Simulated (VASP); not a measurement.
# InSe (P6_3/mmc) in VASP: single point with PBEsol

Aim: the single point of InSe with PBEsol.

Program: VASP 6.6.1. These are calculated values, not measurements. Logs are shortened: lines on timing, memory, paths and dates and some standing lists are left out, and cuts for length are marked.

## 1. The cell of the first run

Symmetry: P6_3/mmc, No. 194, hexagonal system. Conventional cell: a = 4.006 Å, b = 4.006 Å, c = 16.998 Å, α = 90.00°, β = 90.00°, γ = 120.00°. Within 3.5 Å of In (site symmetry 3m) lie 3 Se at 2.64 Å and 1 In at 2.78 Å. Within 3.5 Å of Se (site symmetry 3m) lie 3 In at 2.64 Å.

## 2. Single point, PBEsol

Contents of INCAR:

```
  PREC = Accurate
  ENCUT = 520
  EDIFF = 1E-7
  ISMEAR = 0
  SIGMA = 0.02
  LREAL = F
  LASPH = T
  NELM = 100
  ALGO = Normal
  ISIF = 2
  LWAVE = F
  LCHARG = F
  GGA = PS
  NBANDS = 48
```

Contents of KPOINTS:

```
Automatic mesh
0
Gamma
  12 12 2
```

Contents of POSCAR:

```
InSe
1.0
    4.0058745417     -0.0000000029      0.0000000000
   -2.0029372684      3.4691891189      0.0000000000
    0.0000000000      0.0000000000     16.9980231208
In Se
4 4
Direct
    0.3333333333      0.6666666667      0.3316827683
    0.6666666667      0.3333333333      0.8316827683
    0.6666666667      0.3333333333      0.6683172317
    0.3333333333      0.6666666667      0.1683172317
    0.3333333333      0.6666666667      0.5930667397
    0.6666666667      0.3333333333      0.0930667397
    0.6666666667      0.3333333333      0.4069332603
    0.3333333333      0.6666666667      0.9069332603
```

Potentials or basis: VASP PAW PBE potentials, release 64 (In_d, Se).

Command:

```sh
$ cat potpaw_PBE.64/In_d/POTCAR potpaw_PBE.64/Se/POTCAR > POTCAR
$ mpirun -np 1 vasp_std > vasp.out
```

OUTCAR:

```text
PREC = Accurate
   ENCUT = 520
   EDIFF = 1E-7
   ISMEAR = 0
   LREAL = F
   LASPH = T
   NELM = 100
   ISIF = 2
   GGA = PS

 ion  position               nearest neighbor table
   1  0.333  0.667  0.332-   7 2.64   7 2.64   7 2.64   4 2.78
   2  0.667  0.333  0.832-   8 2.64   8 2.64   8 2.64   3 2.78
   3  0.667  0.333  0.668-   5 2.64   5 2.64   5 2.64   2 2.78
   4  0.333  0.667  0.168-   6 2.64   6 2.64   6 2.64   1 2.78
   5  0.333  0.667  0.593-   3 2.64   3 2.64   3 2.64
   6  0.667  0.333  0.093-   4 2.64   4 2.64   4 2.64
   7  0.667  0.333  0.407-   1 2.64   1 2.64   1 2.64
   8  0.333  0.667  0.907-   2 2.64   2 2.64   2 2.64

  LATTYP: Found a hexagonal cell.
 ALAT       =     4.0058745417
 C/A-ratio  =     4.2432739577

  Lattice vectors:

 A1 = (   4.0058745417,  -0.0000000029,   0.0000000000)
 A2 = (  -2.0029372684,   3.4691891189,   0.0000000000)
 A3 = (   0.0000000000,   0.0000000000,  16.9980231208)

Analysis of symmetry for initial positions (statically):
=====================================================================
 Subroutine PRICEL returns:
 Original cell was already a primitive cell.

 Routine SETGRP: Setting up the symmetry group for a
 hexagonal supercell.

 Subroutine GETGRP returns: Found 24 space group operations
 (whereof 12 operations were pure point group operations)
 out of a pool of 24 trial point group operations.

The static configuration has the point symmetry D_3d.
 The point group associated with its full space group is D_6h.

Analysis of symmetry for dynamics (positions and initial velocities):
=====================================================================
 Subroutine PRICEL returns:
 Original cell was already a primitive cell.

 Routine SETGRP: Setting up the symmetry group for a
 hexagonal supercell.

 Subroutine GETGRP returns: Found 24 space group operations
 (whereof 12 operations were pure point group operations)
 out of a pool of 24 trial point group operations.

The dynamic configuration has the point symmetry D_3d.
 The point group associated with its full space group is D_6h.

 Subroutine INISYM returns: Found 24 space group operations
 (whereof 12 operations are pure point group operations),
 and found     1 'primitive' translations

[... 105 lines left out ...]
   NELM   =    100;   NELMIN=  2; NELMDL= -5     # of ELM steps
   EDIFF  = 0.1E-06   stopping-criterion for ELM
   LREAL  =      F    real-space projection
   EDIFFG = 0.1E-05   stopping-criterion for IOM
   NSW    =      0    number of steps for IOM
   IBRION =     -1    ionic relax: 0-MD 1-quasi-New 2-CG
   NFREE  =      0    steps in history (QN), initial steepest desc. (CG)
   ISIF   =      2    stress and relaxation
   ISYM   =      2    0-nonsym 1-usesym 2-fastsym
   POTIM  = 0.5000    time-step for ionic-motion
   TEBEG  =    0.0;   TEEND  =   0.0 temperature during run
   PSTRESS=    0.0 pullay stress
   NELECT =      76.0000    total number of electrons
   NUPDOWN=      -1.0000    fix difference up-down
   EMIN   =  10.00;   EMAX   =-10.00  energy-range for DOS
   EFERMI =   0.00;   METHOD = LEGACY
   ISMEAR =     0;   SIGMA  =   0.02  broadening in eV -4-tet -1-fermi 0-gaus
   EFERMI_NEDOS =   21; number of points for ismear=-14 and -15
   IALGO  =     38    algorithm
   IMIX   =      4    mixing-type and parameters
     AMIX     =   0.40;   BMIX     =  1.00
     AMIX_MAG =   1.60;   BMIX_MAG =  1.00
  volume/ion in A,a.u.               =      29.53       199.26
  Fermi-wavevector in a.u.,A,eV,Ry     =   1.121772  2.119843 17.121211  1.258374
  Thomas-Fermi vector in A             =   2.258428
   LORBIT       =      0    0 simple, 1 ext, 2 COOP (PROOUT), +10 PAW based schemes
   GGA     = PS    functional components
   LHFCALC =     F    Hartree Fock is set to
   AEXX    =    0.0000 exact exchange contribution
   IVDW    =     0    specifies the selected vdW correction
   LEPSILON=     F    determine dielectric tensor
   LRPA    =     F    only Hartree local field effects (RPA)
 non-spin polarized calculation
 Gauss-broadening in eV      SIGMA  =   0.02
  energy-cutoff  :      520.00
  volume of cell :      236.22
 maximum number of plane-waves:      6408
 NGX is ok and might be reduce to    30

 number of electron      75.9999992 magnetization

 Free energy of the ion-electron system (eV)
  ---------------------------------------------------
  ext. energy  EPLUGINS =         0.00000000
  ---------------------------------------------------
  free energy    TOTEN  =       -31.19598378 eV

  energy without entropy =      -31.19598378  energy(sigma->0) =      -31.19598378

 E-fermi :   3.9515     XC(G=0):  -9.0398

 val. band max:        3.8077300766   @ k =   0.0000   0.0000   0.0000
 cond. band min:       4.2286115980   @ k =   0.0000   0.0000   0.0000
 fundamental gap:      0.4208815214
 Fermi energy:         3.9515037522

 k-point     1 :       0.0000    0.0000    0.0000
  band No.  band energies     occupation
      1     -10.8801      2.00000
      2     -10.8797      2.00000
      3     -10.6823      2.00000
      4     -10.6823      2.00000
      5     -10.6820      2.00000
      6     -10.6820      2.00000
[... 1213 lines left out ...]
     47       8.4307      0.00000
     48       8.4307      0.00000

 [... further k-points ...]
[... 5 lines left out ...]
  --------------------------------------------------------------------------------------
  -------------------------------------------------------------------------------------
  Total        0.0887835      0.0887835      0.0568916     -0.0000000     -0.0000000      0.0000000
  in kB        0.6021698      0.6021698      0.3858644     -0.0000000     -0.0000000      0.0000000
  external PRESSURE =       0.5300680 kB  Pullay stress =       0.0000000 kB

 VOLUME and BASIS-vectors are now :
 -----------------------------------------------------------------------------
  energy-cutoff  :      520.00
  volume of cell :      236.22
      direct lattice vectors                 reciprocal lattice vectors
     4.005874542 -0.000000003  0.000000000     0.249633380  0.144125899  0.000000000
    -2.002937268  3.469189119  0.000000000     0.000000000  0.288251798  0.000000000
     0.000000000  0.000000000 16.998023121     0.000000000  0.000000000  0.058830371

 POSITION                                       TOTAL-FORCE (eV/Angst)
 -----------------------------------------------------------------------------------
      0.00000      2.31279      5.63795         0.000000      0.000000     -0.019082
      2.00294      1.15640     14.13696        -0.000000     -0.000000     -0.019082
      2.00294      1.15640     11.36007        -0.000000      0.000000      0.019082
      0.00000      2.31279      2.86106         0.000000      0.000000      0.019082
      0.00000      2.31279     10.08096         0.000000     -0.000000     -0.017509
      2.00294      1.15640      1.58195        -0.000000      0.000000     -0.017509
      2.00294      1.15640      6.91706        -0.000000      0.000000      0.017509
      0.00000      2.31279     15.41607         0.000000     -0.000000      0.017509
 -----------------------------------------------------------------------------------
    total drift:                               -0.000000      0.000000      0.000000

  FREE ENERGIE OF THE ION-ELECTRON SYSTEM (eV)
  ---------------------------------------------------
  free  energy   TOTEN  =       -31.1959837837 eV

  energy  without entropy=      -31.1959837837  energy(sigma->0) =      -31.19598378
```

OSZICAR:

```text
N       E                     dE             d eps       ncg     rms          rms(c)
DAV:   1     0.779594512907E+03    0.77959E+03   -0.33867E+04  3664   0.175E+03
DAV:   2     0.873877762198E+02   -0.69221E+03   -0.67090E+03  3664   0.467E+02
DAV:   3    -0.244276974045E+02   -0.11182E+03   -0.10812E+03  4432   0.194E+02
DAV:   4    -0.318435059713E+02   -0.74158E+01   -0.73601E+01  4376   0.491E+01
DAV:   5    -0.321185091569E+02   -0.27500E+00   -0.27479E+00  4544   0.968E+00    0.994E+00
DAV:   6    -0.312583761517E+02    0.86013E+00   -0.13340E+00  4744   0.167E+01    0.571E+00
DAV:   7    -0.312048243287E+02    0.53552E-01   -0.91292E-01  5312   0.600E+00    0.131E+00
DAV:   8    -0.311954239614E+02    0.94004E-02   -0.10613E-01  5304   0.330E+00    0.101E+00
DAV:   9    -0.311959640813E+02   -0.54012E-03   -0.16446E-02  4152   0.515E-01    0.457E-01
DAV:  10    -0.311958187260E+02    0.14536E-03   -0.18512E-03  5816   0.429E-01    0.212E-01
DAV:  11    -0.311959903262E+02   -0.17160E-03   -0.76819E-04  4656   0.198E-01    0.579E-02
DAV:  12    -0.311959751464E+02    0.15180E-04   -0.92526E-05  5168   0.913E-02    0.351E-02
DAV:  13    -0.311959832416E+02   -0.80952E-05   -0.18284E-05  4744   0.206E-02    0.164E-02
DAV:  14    -0.311959836432E+02   -0.40161E-06   -0.42522E-06  4992   0.230E-02    0.192E-03
DAV:  15    -0.311959837566E+02   -0.11344E-06   -0.64817E-07  3952   0.528E-03    0.635E-04
DAV:  16    -0.311959837837E+02   -0.27054E-07   -0.57577E-08  2800   0.162E-03
   1 F= -.31195984E+02 E0= -.31195984E+02  d E =-.141238E-26
```

Wall time 9.2 min (1 thread of Intel Xeon (Emerald Rapids), shared host); peak memory 0.54 GiB.

Results:

```yaml
Free_energy: -31.1960 eV
Pressure: 0.1 GPa
Largest_force: 0.019 eV/Å
Band_gap_on_the_k_mesh: 0.42 eV
```

Forces in eV/Å, atoms in the order of the input:
```
In   0.000  0.000 -0.019
In   0.000  0.000 -0.019
In   0.000  0.000  0.019
In   0.000  0.000  0.019
Se   0.000  0.000 -0.018
Se   0.000  0.000 -0.018
Se   0.000  0.000  0.018
Se   0.000  0.000  0.018
```

Caveat: the PAW data sets were made with another functional, which shifts forces and pressure a little; spin-orbit coupling is left out, which moves the levels of the heavy elements; this functional lacks dispersion, which binds layers or chains, so the pressure and a relaxed spacing across them are unreliable.
